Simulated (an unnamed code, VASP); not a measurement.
# GaN in VASP and in the unnamed code

```
Ga N
1.0
     3.15152    0.00000    0.00000
    -1.57576    2.72930    0.00000
     0.00000    0.00000    5.13880
Ga N
2 2
Direct
  0.33333 0.66667 0.00033
  0.66667 0.33333 0.50033
  0.33333 0.66667 0.37667
  0.66667 0.33333 0.87667
```

Alike in both runs: functional LDA; k mesh 8 × 8 × 5; no spin polarisation.

The unnamed code relaxed the structure, and its values are those at the end. VASP's run is a single point on that final structure, the one shown.

|  | VASP | unnamed code |
| --- | --- | --- |
| version | VASP 6.6.1 | unnamed code |
| potentials or method | VASP PAW LDA potentials, release 64 (Ga_d, N_h) | scalar-relativistic, plane waves, PAW |
| plane-wave cutoff (eV) | 1330 | 520 |
| occupations | gaussian, width 0.01 eV | fixed |
| valence electrons in the cell | 36 | 36 |

The unnamed code gave:

| Quantity | Value |
| --- | --- |
| gap on the k mesh at the Fermi level (eV) | 2.13 |
| least direct gap on the mesh (eV) | 2.13 |
| pressure (GPa) | 0.0 |

Problem. Estimate VASP's values.

Solution. gap on the k mesh at the Fermi level (eV): 2.15; least direct gap on the mesh (eV): 2.15; pressure (GPa): 1.2.

LDA's correlation is that of Perdew and Zunger in VASP and of Perdew and Wang (1992) in the unnamed code.

Run times:

|  | VASP | unnamed code |
| --- | --- | --- |
| wall time | not given | 3 s |
| run on | 1 core | 8 threads |
| processor | AMD EPYC 9R45 (Zen 5) | Intel Xeon Platinum 8375C (Ice Lake) |
| launch command | `mpirun -np 1 vasp_std > vasp.out` | `dft run input.yaml --threads 8 --pin off --max-ram 20480MiB --backend cpu --events-out ev --progress --plain --runs-dir out` |

Each run was timed once on a host shared with other jobs, which can slow it. The unnamed code's time covers its whole relaxation, of 5 steps. The unnamed code was a development build.
